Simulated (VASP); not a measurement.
Crystal: Ho2Sb2N.

```
Ho Sb N
1.0
     4.97829    0.00000    0.00000
     0.00000    4.97829    0.00000
     0.00000    0.00000    5.83606
Ho Sb N
2 2 1
Direct
  0.00000 0.50000 0.00000
  0.50000 0.00000 0.00000
  0.50000 0.50000 0.00000
  0.00000 0.00000 0.50000
  0.50000 0.50000 0.50000
```

The cell was generated, and may not be a known phase.

```yaml
Program: VASP 6.6.1
Task: relaxation of cell and atoms
Functional: PBE
Potentials_or_basis: VASP PAW PBE potentials, release 64 (Ho_3, Sb, N), 4f in core
Cutoff: 600 eV
k_mesh: 3 × 3 × 3
Occupations: gaussian, width 0.2 eV
Spin: no spin polarisation
```

At the start: pressure 12.5 GPa; volume 28.93 Å³/atom.

**Question.** Where does the relaxation end?

**Answer.** Over 9 steps the energy falls by 1495.4 meV/atom and the volume is 27.65 Å³/atom (-4.4 %); space group P4/mmm (No. 123, to 0.1 Å) before and after.

Step by step:
```tsv
step	energy change (eV)	largest force (eV/Å)	pressure (GPa)	volume (Å³)
1	0.0000	0.0000	12.47	144.64
2	-5.0154	0.0000	-9.86	188.40
3	-5.0106	0.0000	-8.61	181.41
4	-7.2563	0.0000	-2.82	146.86
5	-7.2670	0.0000	-3.51	148.48
6	-7.4731	0.0000	0.78	136.29
7	-7.4756	0.0000	0.29	137.38
8	-7.4755	0.0000	0.20	137.59
9	-7.4769	0.0000	-0.13	138.25
```

Final structure:
```
CELL_PARAMETERS angstrom
5.75667 0.00000 0.00000
0.00000 5.75667 0.00000
0.00000 0.00000 4.17182
ATOMIC_POSITIONS crystal
Ho 0.00000 0.50000 0.00000
Ho 0.50000 0.00000 0.00000
Sb 0.50000 0.50000 0.00000
Sb 0.00000 0.00000 0.50000
N 0.50000 0.50000 0.50000
```

Caveat: the k points lie up to 0.50 Å⁻¹ apart in the final cell, too coarse for converged energies and pressures of a metal; a cell axis changed by over 15 % at a fixed basis, so the end point is rough; the run has no spin polarisation.

Timing: the PBE cell relaxation behind this (5 atoms in its input) took 4.3 min of wall time on one MPI rank of Intel Xeon Platinum 8488C (Sapphire Rapids). Launch command: `mpirun -np 1 vasp_std > vasp.out`. The host was shared with other jobs, which can slow a run.
